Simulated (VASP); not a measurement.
# TiSi16 (a cell with a defect) in VASP: relaxation of the atoms with PBE+D3(BJ)

Aim: the relaxation of the atoms of TiSi16 (a cell with a defect) with PBE+D3(BJ).

Program: VASP 6.6.1. These are calculated values, not measurements. Logs are shortened: lines on timing, memory, paths and dates and some standing lists are left out, and cuts for length are marked.

### Step 1. The cell of the first run

The cell holds a defect, 17 atoms: a = 7.679 Å, b = 7.679 Å, c = 7.679 Å, α = 60.00°, β = 60.00°, γ = 60.00°.

### Step 2. Relaxation of the atoms, PBE+D3(BJ)

Input file INCAR:

```
PREC = Accurate
ENCUT = 520
EDIFF = 1E-6
ISMEAR = 0
SIGMA = 0.05
LREAL = Auto
LASPH = True
NELM = 100
ALGO = Normal
ISIF = 2
LWAVE = False
LCHARG = False
GGA = PE
IVDW = 12
IBRION = 2
NSW = 80
EDIFFG = -0.03
```

Input file KPOINTS:

```
regular mesh
0
Gamma
  2 2 2
```

Input file POSCAR:

```
TiSi16
1.0
    0.0000000000      5.4300000000      5.4300000000
    5.4300000000      0.0000000000      5.4300000000
    5.4300000000      5.4300000000      0.0000000000
Si Ti
16 1
Direct
    0.0000000000      0.0000000000      0.0000000000
    0.1250000000      0.1250000000      0.1250000000
    0.0000000000      0.0000000000      0.5000000000
    0.1250000000      0.1250000000      0.6250000000
    0.0000000000      0.5000000000      0.0000000000
    0.1250000000      0.6250000000      0.1250000000
    0.0000000000      0.5000000000      0.5000000000
    0.1250000000      0.6250000000      0.6250000000
    0.5000000000      0.0000000000      0.0000000000
    0.6250000000      0.1250000000      0.1250000000
    0.5000000000      0.0000000000      0.5000000000
    0.6250000000      0.1250000000      0.6250000000
    0.5000000000      0.5000000000      0.0000000000
    0.6250000000      0.6250000000      0.1250000000
    0.5000000000      0.5000000000      0.5000000000
    0.6250000000      0.6250000000      0.6250000000
    0.7514156600      0.7581676900      0.7483447200
```

Potentials or basis: VASP PAW PBE potentials, release 64 (Si, Ti_sv).

Command:

```console
cat potpaw_PBE.64/Si/POTCAR potpaw_PBE.64/Ti_sv/POTCAR > POTCAR
mpirun -np 1 vasp_std > vasp.out
```

OUTCAR:

```text
PREC = Accurate
   ENCUT = 520
   EDIFF = 1E-6
   ISMEAR = 0
   LREAL = Auto
   LASPH = True
   NELM = 100
   ISIF = 2
   GGA = PE
   IVDW = 12
   IBRION = 2
   NSW = 80
   EDIFFG = -0.03
 IVDW          = 12

 ion  position               nearest neighbor table
   1  0.000  0.000  0.000-   2 2.35   4 2.35   6 2.35  10 2.35
   2  0.125  0.125  0.125-   1 2.35   3 2.35   5 2.35   9 2.35
   3  0.000  0.000  0.500-   2 2.35   4 2.35   8 2.35  12 2.35  17 2.66
   4  0.125  0.125  0.625-   1 2.35   3 2.35   7 2.35  11 2.35
   5  0.000  0.500  0.000-   2 2.35   6 2.35   8 2.35  14 2.35  17 2.72
   6  0.125  0.625  0.125-   1 2.35   5 2.35   7 2.35  13 2.35
   7  0.000  0.500  0.500-   4 2.35   6 2.35   8 2.35  16 2.35  17 2.75
   8  0.125  0.625  0.625-  17 2.34   5 2.35   7 2.35  15 2.35   3 2.35
   9  0.500  0.000  0.000-   2 2.35  10 2.35  12 2.35  14 2.35  17 2.68
  10  0.625  0.125  0.125-   1 2.35   9 2.35  11 2.35  13 2.35
  11  0.500  0.000  0.500-   4 2.35  10 2.35  12 2.35  16 2.35  17 2.71
  12  0.625  0.125  0.625-  17 2.30   9 2.35  11 2.35  15 2.35   3 2.35
  13  0.500  0.500  0.000-   6 2.35  10 2.35  14 2.35  16 2.35  17 2.77
  14  0.625  0.625  0.125-   5 2.35   9 2.35  13 2.35  15 2.35  17 2.36
  15  0.500  0.500  0.500-   8 2.35  12 2.35  14 2.35  16 2.35
  16  0.625  0.625  0.625-   7 2.35  11 2.35  13 2.35  15 2.35  17 2.40
  17  0.751  0.758  0.748-  12 2.30   8 2.34  14 2.36  16 2.40   3 2.66   9 2.68  11 2.71   5 2.72
                             7 2.75  13 2.77

  LATTYP: Found a face centered cubic cell.
 ALAT       =    10.8600000000

  Lattice vectors:

 A1 = (   0.0000000000,   5.4300000000,   5.4300000000)
 A2 = (   5.4300000000,   0.0000000000,   5.4300000000)
 A3 = (   5.4300000000,   5.4300000000,   0.0000000000)

Analysis of symmetry for initial positions (statically):
=====================================================================
 Subroutine PRICEL returns:
 Original cell was already a primitive cell.

 Routine SETGRP: Setting up the symmetry group for a
 face centered cubic supercell.

 Subroutine GETGRP returns: Found  1 space group operations
 (whereof  1 operations were pure point group operations)
 out of a pool of 48 trial point group operations.

The static configuration has the point symmetry C_1 .

Analysis of symmetry for dynamics (positions and initial velocities):
=====================================================================
 Subroutine PRICEL returns:
 Original cell was already a primitive cell.

 Routine SETGRP: Setting up the symmetry group for a
 face centered cubic supercell.

 Subroutine GETGRP returns: Found  1 space group operations
 (whereof  1 operations were pure point group operations)
 out of a pool of 48 trial point group operations.

The dynamic configuration has the point symmetry C_1 .

 Subroutine INISYM returns: Found  1 space group operations
 (whereof  1 operations are pure point group operations),
 and found     1 'primitive' translations

[... 90 lines left out ...]
   number of dos      NEDOS =    301   number of ions     NIONS =     17
   total plane-waves  NPLWV = 216000
   dimension x,y,z NGX =    60 NGY =   60 NGZ =   60
   dimension x,y,z NGXF=   120 NGYF=  120 NGZF=  120
   ions per type =              16   1
   NGX,Y,Z   is equivalent  to a cutoff of  12.99, 12.99, 12.99 a.u.
   NGXF,Y,Z  is equivalent  to a cutoff of  25.98, 25.98, 25.98 a.u.
 SYSTEM =  unknown system
   PREC   = accura    normal or accurate (medium, high low for compatibility)
   ISTART =      0    job   : 0-new  1-cont  2-samecut
   ICHARG =      2    charge: 1-file 2-atom 10-const
   ISPIN  =      1    spin polarized calculation?
   LNONCOLLINEAR =      F non collinear calculations
   LSORBIT =      F    spin-orbit coupling
   LASPH  =      T    aspherical Exc in radial PAW
   ENCUT  =  520.0 eV  38.22 Ry    6.18 a.u.  14.28 14.28 14.28*2*pi/ulx,y,z
   NELM   =    100;   NELMIN=  2; NELMDL= -5     # of ELM steps
   EDIFF  = 0.1E-05   stopping-criterion for ELM
   LREAL  =      T    real-space projection
   EDIFFG = -.3E-01   stopping-criterion for IOM
   NSW    =     80    number of steps for IOM
   IBRION =      2    ionic relax: 0-MD 1-quasi-New 2-CG
   NFREE  =      1    steps in history (QN), initial steepest desc. (CG)
   ISIF   =      2    stress and relaxation
   ISYM   =      2    0-nonsym 1-usesym 2-fastsym
   POTIM  = 0.5000    time-step for ionic-motion
   TEBEG  =    0.0;   TEEND  =   0.0 temperature during run
   PSTRESS=    0.0 pullay stress
   NELECT =      76.0000    total number of electrons
   NUPDOWN=      -1.0000    fix difference up-down
   EMIN   =  10.00;   EMAX   =-10.00  energy-range for DOS
   EFERMI =   0.00;   METHOD = LEGACY
   ISMEAR =     0;   SIGMA  =   0.05  broadening in eV -4-tet -1-fermi 0-gaus
   EFERMI_NEDOS =   21; number of points for ismear=-14 and -15
   IALGO  =     38    algorithm
   IMIX   =      4    mixing-type and parameters
     AMIX     =   0.40;   BMIX     =  1.00
     AMIX_MAG =   1.60;   BMIX_MAG =  1.00
  volume/ion in A,a.u.               =      18.84       127.11
  Fermi-wavevector in a.u.,A,eV,Ry     =   1.013607  1.915439 13.978610  1.027399
  Thomas-Fermi vector in A             =   2.146786
   LORBIT       =      0    0 simple, 1 ext, 2 COOP (PROOUT), +10 PAW based schemes
   GGA     = PE    functional components
   LHFCALC =     F    Hartree Fock is set to
   AEXX    =    0.0000 exact exchange contribution
   IVDW    =    12    specifies the selected vdW correction
   LEPSILON=     F    determine dielectric tensor
   LRPA    =     F    only Hartree local field effects (RPA)
 conjugate gradient relaxation of ions
 non-spin polarized calculation
 Gauss-broadening in eV      SIGMA  =   0.05
  energy-cutoff  :      520.00
  volume of cell :      320.21
 maximum number of plane-waves:      8646
 NGX is ok and might be reduce to    60

--------------------------------------- Ionic step        1  -------------------------------------------

 number of electron      76.0000002 magnetization

 Free energy of the ion-electron system (eV)
  ---------------------------------------------------
  ext. energy  EPLUGINS =         0.00000000
  ---------------------------------------------------
  free energy    TOTEN  =       -91.80746969 eV

  energy without entropy =      -91.76308699  energy(sigma->0) =      -91.78527834

------------------------ aborting loop because EDIFF is reached ----------------------------------------

 Edisp (eV)   -5.83790

 E8    (eV) :    -2.4420
[... 376 lines left out ...]
--------------------------------------- Ionic step        8  -------------------------------------------

 number of electron      75.9999998 magnetization

 Free energy of the ion-electron system (eV)
  ---------------------------------------------------
  ext. energy  EPLUGINS =         0.00000000
  ---------------------------------------------------
  free energy    TOTEN  =       -92.21307154 eV

  energy without entropy =      -92.18841414  energy(sigma->0) =      -92.20074284

 E-fermi :   6.9301     XC(G=0):  -9.7515

 val. band max:        6.8931438992   @ k =   0.5000   0.5000   0.0000
 cond. band min:       6.9562837631   @ k =   0.0000   0.0000   0.5000
 fundamental gap:      0.0631398639
 Fermi energy:         6.9301245819

 k-point     1 :       0.0000    0.0000    0.0000
  band No.  band energies     occupation
      1     -49.8786      2.00000
      2     -26.2550      2.00000
      3     -26.2512      2.00000
      4     -26.2471      2.00000
      5      -5.7207      2.00000
      6      -3.5148      2.00000
[... 437 lines left out ...]
  FREE ENERGIE OF THE ION-ELECTRON SYSTEM (eV)
  ---------------------------------------------------
  free  energy   TOTEN  =       -98.0508831096 eV

  energy  without entropy=      -98.0262257185  energy(sigma->0) =      -98.03855441

 reached required accuracy - stopping structural energy minimisation
```

OSZICAR:

```text
N       E                     dE             d eps       ncg     rms          rms(c)
DAV:   1     0.364900675652E+03    0.36490E+03   -0.31305E+04   768   0.140E+03
DAV:   2    -0.522390460495E+02   -0.41714E+03   -0.40322E+03   875   0.269E+02
DAV:   3    -0.918256780103E+02   -0.39587E+02   -0.38355E+02  1088   0.728E+01
DAV:   4    -0.945286922925E+02   -0.27030E+01   -0.26426E+01  1120   0.169E+01
[... 66 lines left out ...]
DAV:   1    -0.922128000341E+02    0.13404E-03   -0.23378E-02   931   0.137E+00    0.387E-02
DAV:   2    -0.922130812082E+02   -0.28117E-03   -0.30408E-03   787   0.237E-01    0.287E-02
DAV:   3    -0.922130743230E+02    0.68852E-05   -0.11306E-04  1034   0.569E-02    0.145E-02
DAV:   4    -0.922130720244E+02    0.22985E-05   -0.12128E-05   916   0.184E-02    0.950E-03
DAV:   5    -0.922130715351E+02    0.48931E-06   -0.43955E-06   864   0.109E-02
   8 F= -.98050883E+02 E0= -.98038554E+02  d E =-.138302E-03
```

CONTCAR:

```text
TiSi16
   1.00000000000000
     0.0000000000000000    5.4299999999999997    5.4299999999999997
     5.4299999999999997    0.0000000000000000    5.4299999999999997
     5.4299999999999997    5.4299999999999997    0.0000000000000000
  Si              Ti
    16     1
Direct
     0.9999776543586295    0.9999192190322738    0.0000070124536944
     0.1234253184399384    0.1237020744576231    0.1232960788940959
     0.0031530897580347    0.0038445792031149    0.4965488047026091
     0.1235373731646727    0.1238007539185114    0.6295044579260936
     0.0034809015958790    0.4968088557942655    0.0031568092631761
     0.1236738128446982    0.6294376128082437    0.1235639435617994
[... 9 lines left out ...]
     0.6213269422035378    0.6214942098372149    0.6212524197821759
     0.7501906221478533    0.7510715142296133    0.7497781798174716

  0.00000000E+00  0.00000000E+00  0.00000000E+00
  0.00000000E+00  0.00000000E+00  0.00000000E+00
  0.00000000E+00  0.00000000E+00  0.00000000E+00
  0.00000000E+00  0.00000000E+00  0.00000000E+00
  0.00000000E+00  0.00000000E+00  0.00000000E+00
  0.00000000E+00  0.00000000E+00  0.00000000E+00
[... 9 lines left out ...]
  0.00000000E+00  0.00000000E+00  0.00000000E+00
  0.00000000E+00  0.00000000E+00  0.00000000E+00
```

It took 18 min on 1 thread of Intel Xeon 8481C, shared host; peak memory 0.57 GiB.

What came out:

* Free energy: -98.0509 eV
* Energy gained by relaxing: 23.9 meV/atom
* Ionic steps: 8
* Pressure after relaxing: 0.9 GPa
* Largest force after relaxing: 0.017 eV/Å
* Band gap on the k mesh: zero (bands 38 and 39 overlap by 0.43 eV)
* Dispersion energy per atom: -0.343 eV

Forces on the atoms (eV/Å):
```
Si   0.000  0.000  0.001
Si   0.005  0.007  0.003
Si   0.003 -0.003 -0.006
Si  -0.006 -0.004  0.001
Si  -0.002 -0.003  0.001
Si  -0.003  0.001 -0.003
Si  -0.001  0.006  0.005
Si   0.004 -0.001  0.003
Si  -0.006 -0.005  0.004
Si   0.001 -0.003 -0.005
Si   0.009  0.001  0.009
Si  -0.002  0.006  0.000
Si   0.004  0.004 -0.002
Si   0.003  0.001  0.004
Si   0.003  0.002  0.003
Si  -0.010 -0.012 -0.008
Ti  -0.002  0.003 -0.010
```

Step by step:
```csv
step,energy change (eV),largest force (eV/Å),pressure (GPa)
1,0.0000,2.2356,1.90
2,-0.3914,0.6111,0.92
3,-0.3933,0.4259,0.95
4,-0.4027,0.2213,0.93
5,-0.4037,0.0978,0.93
6,-0.4052,0.0540,0.93
7,-0.4054,0.0372,0.94
8,-0.4055,0.0175,0.94
```

Final structure:
```yaml
crystal:
  lattice:
    - [0.00000, 5.43000, 5.43000]
    - [5.43000, 0.00000, 5.43000]
    - [5.43000, 5.43000, 0.00000]
  atoms:
    - { symbol: Si, position: [0.99998, 0.99992, 0.00001] }
    - { symbol: Si, position: [0.12343, 0.12370, 0.12330] }
    - { symbol: Si, position: [0.00315, 0.00384, 0.49655] }
    - { symbol: Si, position: [0.12354, 0.12380, 0.62950] }
    - { symbol: Si, position: [0.00348, 0.49681, 0.00316] }
    - { symbol: Si, position: [0.12367, 0.62944, 0.12356] }
    - { symbol: Si, position: [0.00367, 0.49689, 0.49673] }
    - { symbol: Si, position: [0.13760, 0.62096, 0.62078] }
    - { symbol: Si, position: [0.49662, 0.00395, 0.00294] }
    - { symbol: Si, position: [0.62948, 0.12384, 0.12347] }
    - { symbol: Si, position: [0.49670, 0.00414, 0.49665] }
    - { symbol: Si, position: [0.62048, 0.13872, 0.62044] }
    - { symbol: Si, position: [0.49681, 0.49691, 0.00346] }
    - { symbol: Si, position: [0.62099, 0.62113, 0.13709] }
    - { symbol: Si, position: [0.50028, 0.50155, 0.49969] }
    - { symbol: Si, position: [0.62133, 0.62149, 0.62125] }
    - { symbol: Ti, position: [0.75019, 0.75107, 0.74978] }
```

Caveat: the k points lie up to 0.50 Å⁻¹ apart.

The gap in the log of VASP goes by the Fermi energy; the results here count the filled bands.